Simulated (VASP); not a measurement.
# ErBRh (P-6m2) in VASP: notebook

Runs on ErBRh. Level: PBE. Tasks: single point.

All numbers are computed with VASP 6.6.1; they aren't measurements. Logs are shortened: lines on timing, memory, paths and dates and some standing lists are left out, and cuts for length are marked.

### Step 1. The cell of the first run

It takes space group P-6m2 (No. 187, hexagonal). The conventional cell has a = 3.676 Å, b = 3.676 Å, c = 4.112 Å, α = 90.00°, β = 90.00°, γ = 120.00°. Er (site symmetry -6m2) has 6 B at 2.95 Å and 6 Rh at 2.95 Å and 6 Er at 3.68 Å within 3.9 Å. Within 2.8 Å of B (site symmetry -6m2) lie 3 Rh at 2.12 Å. Within 2.8 Å of Rh (site symmetry -6m2) lie 3 B at 2.12 Å.

The cell was generated, and may not be a known phase.

### Step 2. Single point, PBE

INCAR

```
  PREC = Accurate
  ENCUT = 690
  EDIFF = 1E-6
  ISMEAR = 0
  SIGMA = 0.1
  LREAL = False
  LASPH = True
  NELM = 300
  ALGO = All
  ISIF = 2
  LWAVE = False
  LCHARG = False
  GGA = PE
  NBANDS = 27
  GGA_COMPAT = False
  LMAXMIX = 6
  ISEARCH = 1
  KPAR = 4
```

KPOINTS

```
regular mesh
0
Gamma
  12 12 12
```

POSCAR

```
ErBRh
1.0
    3.6758850843      0.0000000000      0.0000000000
   -1.8379425421      3.1834098644      0.0000000000
    0.0000000000      0.0000000000      4.1120316180
Er B Rh
1 1 1
Direct
    0.6666666667      0.3333333333      0.0000000000
    0.0000000000      0.0000000000      0.5000000000
    0.3333333333      0.6666666667      0.5000000000
```

Potentials or basis: VASP PAW PBE potentials, release 64 (Er, B, Rh_pv).

On the command line:

```console
$ cat potpaw_PBE.64/Er/POTCAR potpaw_PBE.64/B/POTCAR potpaw_PBE.64/Rh_pv/POTCAR > POTCAR
$ mpirun -np 4 vasp_std > vasp.out
```

OUTCAR:

```text
PREC = Accurate
   ENCUT = 690
   EDIFF = 1E-6
   ISMEAR = 0
   LREAL = False
   LASPH = True
   NELM = 300
   ISIF = 2
   GGA = PE

 ion  position               nearest neighbor table
   1  0.667  0.333  0.000-   2 2.95   2 2.95   3 2.95   3 2.95   3 2.95   3 2.95   2 2.95   2 2.95
                             2 2.95   2 2.95   3 2.95   3 2.95
   2  0.000  0.000  0.500-   3 2.12   3 2.12   3 2.12   1 2.95   1 2.95   1 2.95   1 2.95   1 2.95
                             1 2.95
   3  0.333  0.667  0.500-   2 2.12   2 2.12   2 2.12   1 2.95   1 2.95   1 2.95   1 2.95   1 2.95
                             1 2.95

  LATTYP: Found a hexagonal cell.
 ALAT       =     3.6758850843
 C/A-ratio  =     1.1186507531

  Lattice vectors:

 A1 = (   3.6758850843,   0.0000000000,   0.0000000000)
 A2 = (  -1.8379425421,   3.1834098644,   0.0000000000)
 A3 = (   0.0000000000,   0.0000000000,   4.1120316180)

Analysis of symmetry for initial positions (statically):
=====================================================================
 Subroutine PRICEL returns:
 Original cell was already a primitive cell.

 Routine SETGRP: Setting up the symmetry group for a
 hexagonal supercell.

 Subroutine GETGRP returns: Found 12 space group operations
 (whereof 12 operations were pure point group operations)
 out of a pool of 24 trial point group operations.

The static configuration has the point symmetry D_3h.

Analysis of symmetry for dynamics (positions and initial velocities):
=====================================================================
 Subroutine PRICEL returns:
 Original cell was already a primitive cell.

 Routine SETGRP: Setting up the symmetry group for a
 hexagonal supercell.

 Subroutine GETGRP returns: Found 12 space group operations
 (whereof 12 operations were pure point group operations)
 out of a pool of 24 trial point group operations.

The dynamic configuration has the point symmetry D_3h.

 Subroutine INISYM returns: Found 12 space group operations
 (whereof 12 operations are pure point group operations),
 and found     1 'primitive' translations

----------------------------------------------------------------------------------------

                                     Primitive cell

  volume of cell :      48.1184

  direct lattice vectors                    reciprocal lattice vectors
     3.675885084  0.000000000  0.000000000     0.272043325  0.157064287  0.000000000
    -1.837942542  3.183409864  0.000000000     0.000000000  0.314128574  0.000000000
     0.000000000  0.000000000  4.112031618     0.000000000  0.000000000  0.243188792

  length of vectors
[... 85 lines left out ...]
   LREAL  =      F    real-space projection
   EDIFFG = 0.1E-04   stopping-criterion for IOM
   NSW    =      0    number of steps for IOM
   IBRION =     -1    ionic relax: 0-MD 1-quasi-New 2-CG
   NFREE  =      0    steps in history (QN), initial steepest desc. (CG)
   ISIF   =      2    stress and relaxation
   ISYM   =      2    0-nonsym 1-usesym 2-fastsym
   POTIM  = 0.5000    time-step for ionic-motion
   TEBEG  =    0.0;   TEEND  =   0.0 temperature during run
   PSTRESS=    0.0 pullay stress
   NELECT =      40.0000    total number of electrons
   NUPDOWN=      -1.0000    fix difference up-down
   EMIN   =  10.00;   EMAX   =-10.00  energy-range for DOS
   EFERMI =   0.00;   METHOD = LEGACY
   ISMEAR =     0;   SIGMA  =   0.10  broadening in eV -4-tet -1-fermi 0-gaus
   EFERMI_NEDOS =   21; number of points for ismear=-14 and -15
   IALGO  =     58    algorithm
   IMIX   =      4    mixing-type and parameters
     AMIX     =   0.40;   BMIX     =  1.00
     AMIX_MAG =   1.60;   BMIX_MAG =  1.00
  volume/ion in A,a.u.               =      16.04       108.24
  Fermi-wavevector in a.u.,A,eV,Ry     =   1.539304  2.908864 32.238435  2.369458
  Thomas-Fermi vector in A             =   2.645551
   LORBIT       =      0    0 simple, 1 ext, 2 COOP (PROOUT), +10 PAW based schemes
   GGA     = PE    functional components
   LHFCALC =     F    Hartree Fock is set to
   AEXX    =    0.0000 exact exchange contribution
   IVDW    =     0    specifies the selected vdW correction
   LEPSILON=     F    determine dielectric tensor
   LRPA    =     F    only Hartree local field effects (RPA)
 non-spin polarized calculation
 Gauss-broadening in eV      SIGMA  =   0.10
  energy-cutoff  :      690.00
  volume of cell :       48.12
 maximum number of plane-waves:      2010
 NGX is ok and might be reduce to    32

 number of electron      39.9999996 magnetization

 Free energy of the ion-electron system (eV)
  ---------------------------------------------------
  ext. energy  EPLUGINS =         0.00000000
  ---------------------------------------------------
  free energy    TOTEN  =       -19.37550487 eV

  energy without entropy =      -19.22953710  energy(sigma->0) =      -19.30252099

 E-fermi :   5.8173     XC(G=0): -11.8612

 val. band max:        5.8125808904   @ k =   0.3333   0.2500   0.5000
 cond. band min:       5.8141372514   @ k =   0.0833   0.0000   0.0833
 fundamental gap:      0.0015563611
 Fermi energy:         5.8172831494

 k-point     1 :       0.0000    0.0000    0.0000
  band No.  band energies     occupation
      1     -42.0487      2.00000
      2     -40.8517      2.00000
      3     -40.8517      2.00000
      4     -40.5848      2.00000
      5     -16.3747      2.00000
      6     -16.2465      2.00000
[... 709 lines left out ...]
     26      11.9190      0.00000
     27      12.3962      0.00000

 [... further k-points ...]

------------------------ aborting loop because EDIFF is reached ----------------------------------------

  FORCE on cell =-STRESS in cart. coord.  units (eV):
  Direction    XX          YY          ZZ          XY          YZ          ZX
  --------------------------------------------------------------------------------------
  -------------------------------------------------------------------------------------
  Total        0.0372647      0.0372647      0.6420482      0.0000000     -0.0000000      0.0000000
  in kB        1.2407855      1.2407855     21.3780111      0.0000000     -0.0000000      0.0000000
  external PRESSURE =       7.9531940 kB  Pullay stress =       0.0000000 kB

 VOLUME and BASIS-vectors are now :
 -----------------------------------------------------------------------------
  energy-cutoff  :      690.00
  volume of cell :       48.12
      direct lattice vectors                 reciprocal lattice vectors
     3.675885084  0.000000000  0.000000000     0.272043325  0.157064287  0.000000000
    -1.837942542  3.183409864  0.000000000     0.000000000  0.314128574  0.000000000
     0.000000000  0.000000000  4.112031618     0.000000000  0.000000000  0.243188792

 POSITION                                       TOTAL-FORCE (eV/Angst)
 -----------------------------------------------------------------------------------
      1.83794      1.06114      0.00000         0.000000     -0.000000      0.000000
      0.00000      0.00000      2.05602        -0.000000      0.000000      0.000000
     -0.00000      2.12227      2.05602         0.000000     -0.000000      0.000000
 -----------------------------------------------------------------------------------
    total drift:                                0.000000     -0.000000     -0.000000

  FREE ENERGIE OF THE ION-ELECTRON SYSTEM (eV)
  ---------------------------------------------------
  free  energy   TOTEN  =       -19.3755048705 eV

  energy  without entropy=      -19.2295335213  energy(sigma->0) =      -19.30251920
```

Wall time 2.1 min (4 MPI ranks of Intel Xeon 6975P-C (Granite Rapids), shared host); peak memory 0.65 GiB.

What came out:

```yaml
Free_energy: -19.3755 eV
Pressure: 0.8 GPa
Band_gap_on_the_k_mesh: zero (bands 20 and 21 overlap by 0.07 eV)
```

Caveat: spin-orbit coupling is left out, which moves the levels of the heavy elements; semilocal functionals describe open f shells poorly, which spoils levels, moments and volumes.

### Step 3. Single point, PBE, collinear spin, ferromagnetic start

INCAR

```
ALGO = Normal ; EDIFF = 1E-6
ENCUT = 600 ; GGA = PE
GGA_COMPAT = False ; ISIF = 2
ISMEAR = 0 ; ISPIN = 2
LASPH = True ; LCHARG = False
LMAXMIX = 6 ; LORBIT = 11
LREAL = False ; LWAVE = False
MAGMOM = 0 0 1 ; NBANDS = 31
NELM = 200 ; PREC = Accurate
SIGMA = 0.1
```

KPOINTS

```
k-points
0
Gamma
  6 6 4
```

POSCAR

```
ErBRh
1.0
    3.6759887813      0.0000000000      0.0000000000
   -1.8379943906      3.1834996686      0.0000000000
    0.0000000000      0.0000000000      4.1180515152
Er B Rh
1 1 1
Direct
    0.6666666667      0.3333333333      0.0000000000
    0.0000000000      0.0000000000      0.5000000000
    0.3333333333      0.6666666667      0.5000000000
```

Potentials or basis: VASP PAW PBE potentials, release 64 (Er, B, Rh_pv).

On the command line:

```console
$ cat potpaw_PBE.64/Er/POTCAR potpaw_PBE.64/B/POTCAR potpaw_PBE.64/Rh_pv/POTCAR > POTCAR
$ mpirun -np 1 vasp_std > vasp.out
```

Wall time 6.4 min (1 thread of Intel Xeon (Emerald Rapids), shared host); peak memory 0.27 GiB.

Results (log left out):

```yaml
Free_energy: -20.6126 eV
Pressure: 2.7 GPa
Net_moment: 2.45 μB per cell
Site_moments: Er +2.48; B -0.02; Rh -0.03 μB
Valence_electrons_inside_the_program's_atomic_spheres: Er 19.64; B 1.72; Rh 14.06
```

Stress tensor (GPa, compression positive):
```
1.96 0.00 0.00
0.00 1.96 0.00
0.00 0.00 4.11
```

Levels at points of the mesh, in eV from the Fermi level:
Spin up:
```
           k point  band 17  band 18  band 19  band 20  band 21  band 22  band 23  band 24  band 25  band 26
(0.00, 0.00, 0.00)    -1.74    -1.74    -1.74    -1.74    -0.26     1.84     2.04     2.04     5.07     5.14
(0.50, 0.00, 0.00)    -2.06    -2.06    -1.98    -1.88    -1.62     0.79     1.27     1.85     5.32     5.77
(0.00, 0.00, 0.50)    -2.07    -2.07    -1.75    -1.75    -1.65     2.91     3.76     3.76     4.66     4.66
(0.50, 0.00, 0.50)    -1.99    -1.98    -1.82    -1.68    -1.47    -0.28    -0.07     0.47     5.54     6.34
```
Spin down:
| k point | band 15 | band 16 | band 17 | band 18 | band 19 | band 20 | band 21 | band 22 | band 23 | band 24 |
| --- | --- | --- | --- | --- | --- | --- | --- | --- | --- | --- |
| (0.00, 0.00, 0.00) | -0.60 | -0.51 | -0.51 | 0.03 | 0.03 | 0.27 | 0.79 | 2.01 | 2.22 | 2.22 |
| (0.50, 0.00, 0.00) | -0.97 | -0.72 | -0.55 | -0.14 | -0.04 | 0.14 | 0.54 | 0.84 | 1.37 | 2.00 |
| (0.00, 0.00, 0.50) | -1.13 | -0.52 | -0.52 | -0.14 | -0.14 | 0.27 | 0.58 | 3.12 | 4.02 | 4.02 |
| (0.50, 0.00, 0.50) | -1.02 | -0.60 | -0.50 | -0.28 | -0.04 | 0.06 | 0.10 | 0.19 | 0.53 | 0.56 |

Caveat: the k points lie up to 0.38 Å⁻¹ apart; the magnetic or orbital state may not be the lowest; spin-orbit coupling is left out, which moves the levels of the heavy elements; semilocal functionals describe open f shells poorly, which spoils levels, moments and volumes.
